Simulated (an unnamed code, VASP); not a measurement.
## InPd: VASP beside the unnamed code

Contents of INCAR:

```
SYSTEM = InPd
PREC = Accurate ; ENCUT = 520
EDIFF = 1E-7 ; ISMEAR = 0
SIGMA = 0.15 ; LREAL = .FALSE.
LASPH = .TRUE. ; NELM = 80
ALGO = Fast ; ISIF = 2
LWAVE = .FALSE. ; LCHARG = .TRUE.
GGA = PE ; LELF = .TRUE.
LVHAR = .TRUE. ; NBANDS = 18
```

The input KPOINTS:

```
Automatic mesh
0
G
  14 14 14
  0 0 0
```

POSCAR

```
InPd
1.0
    3.4209478219      0.0000000000      0.0000000000
    0.0000000000      3.4209478219      0.0000000000
    0.0000000000      0.0000000000      3.0738951443
In Pd
1 1
Direct
   -0.0053840416      0.0000000000      0.0000000000
    0.5058089164      0.5000000000      0.5000000000
```

Input for the unnamed code:

```yaml
crystal:
  lattice:
    - [3.4209478219, 0.0, 0.0]
    - [0.0, 3.4209478219, 0.0]
    - [0.0, 0.0, 3.0738951443]
  atoms:
    - { symbol: In, position: [-0.0053840416, 0.0, 0.0] }
    - { symbol: Pd, position: [0.5058089164, 0.5, 0.5] }
basis:
  ecutwfc: 420
kpoints:
  mp_grid: { grid: [14, 14, 14] }
hamiltonian:
  xc: pbe
scf:
  occupations: { method: gaussian, width: 0.15 }
output:
  forces: true
  stress: true
  eigenvalues: true
```

Change from the starting cell: mode 4 frozen in at -0.019 Å, strain +e along z and -e/2 along x and y -0.0700.

Alike in both runs: task single point; functional PBE; k mesh 14 × 14 × 14; occupations gaussian, width 0.15 eV; no spin polarisation.

```csv
,VASP,unnamed code
version,VASP 6.6.1,unnamed code
potentials or method,"VASP PAW PBE potentials, release 64 (In_d, Pd)","scalar-relativistic, plane waves, PAW"
plane-wave cutoff (eV),520,420
valence electrons in the cell,23,31
```

The unnamed code gave:

```
gap on the k mesh at the Fermi level (eV)                     : none
pressure (GPa)                                                : 0.8
traceless stress, the component that is largest in VASP (GPa) : 2.82
rms of the force components (eV/Å)                            : 0.082
```

Task: What did VASP give for the same quantities?

Result: gap on the k mesh at the Fermi level (eV): none; pressure (GPa): 0.8; traceless stress, the component that is largest in VASP (GPa): 2.82; rms of the force components (eV/Å): 0.083.

Atom by atom the forces differ by 0.001 eV/Å (rms over components). A gap of «none» marks a metal or a gap that the smearing closes. VASP's potentials hold 23 valence electrons a cell and the unnamed code's 31, so a difference there can come from the potentials and not from the codes.

Cost of the runs:

|  | VASP | unnamed code |
| --- | --- | --- |
| wall time | not given | 13 s |
| run on | 1 core | 1 thread |
| processor | Intel Xeon 6975P-C (Granite Rapids) | Intel Xeon 6975P-C (Granite Rapids) |
| launch command | `mpirun -np 1 vasp_std > vasp.out` | `dft run input.yaml --threads 1 --pin off --max-ram 2048MiB --backend cpu --events-out ev --progress --plain --runs-dir out` |

Each run was timed once on a host shared with other jobs, which can slow it. A time includes anything else that the run computed. The unnamed code was a development build.
